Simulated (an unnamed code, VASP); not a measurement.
NbN: VASP beside the unnamed code

The input INCAR:

```
SYSTEM = NbN
PREC = Accurate ; ENCUT = 520
EDIFF = 1E-8 ; ISMEAR = -1
SIGMA = 0.08 ; LREAL = .FALSE.
LASPH = .TRUE. ; NELM = 120
ALGO = Normal ; ISIF = 2
LWAVE = .FALSE. ; LCHARG = .FALSE.
LEFG = .TRUE. ; NBANDS = 16
GGA_COMPAT = .FALSE.
```

File KPOINTS:

```
regular mesh
0
G
  13 13 13
  0 0 0
```

Contents of POSCAR:

```
NbN
1.0
    0.0000000000      2.1945000000      2.2383900000
    2.1945000000      0.0000000000      2.2383900000
    2.1945000000      2.1945000000      0.0000000000
Nb N
1 1
Direct
    0.5000000000      0.5000000000      0.5000000000
    0.0000000000      0.0000000000      0.0000000000
```

Input for the unnamed code:

```yaml
crystal:
  lattice:
    - [0.0, 2.1945, 2.23839]
    - [2.1945, 0.0, 2.23839]
    - [2.1945, 2.1945, 0.0]
  atoms:
    - { symbol: Nb, position: [0.5, 0.5, 0.5] }
    - { symbol: "N", position: [0.0, 0.0, 0.0] }
kpoints:
  mp_grid: { grid: [13, 13, 13] }
scf:
  occupations: { method: fermi_dirac, width: 0.08 }
hamiltonian:
  xc: lda
  pseudopotentials: { kind: all_electron, datasets: crystal }
output:
  forces: true
  stress: true
  eigenvalues: true
  efg: { contact_densities: true }
```

Change from the starting cell: zz strain of +2 %, crystal datasets.

Alike in both runs: task electric field gradients; functional LDA; k mesh 13 × 13 × 13; occupations fermi-dirac, width 0.08 eV; no spin polarisation.

|  | VASP | unnamed code |
| --- | --- | --- |
| version | VASP 6.6.1 | unnamed code |
| potentials or method | VASP PAW LDA potentials, release 64 (Nb_sv, N), cutoff 520 eV | all-electron PAW with datasets made for the crystal, scalar-relativistic |

|  | VASP | unnamed code | unnamed code less VASP |
| --- | --- | --- | --- |
| pressure (GPa) | -13.3 | -13.3 | -0.05 |
| traceless stress, the component that is largest in VASP (GPa) | -6.90 | -6.88 | +0.022 |
| size of Vzz on the site where it differs most (V/Å²) | 7.3 | 6.9 | -0.38 |

LDA's correlation is that of Perdew and Zunger in VASP and of Perdew and Wang (1992) in the unnamed code. The unnamed code ran all-electron here, and VASP with PAW potentials.

Cost of the runs:

|  | VASP | unnamed code |
| --- | --- | --- |
| wall time | not given | 8.8 s |
| run on | 1 core | 1 thread |
| processor | Intel Xeon 6975P-C | Intel Xeon 6975P-C (Granite Rapids) |
| launch command | `mpirun -np 1 vasp_std > vasp.out` | `dft run input.yaml --threads 1 --pin off --max-ram 3072MiB --backend cpu --events-out ev --progress --plain --runs-dir out` |

Each run was timed once on a host shared with other jobs, which can slow it. A run may also have computed things that aren't shown. The unnamed code was a development build.
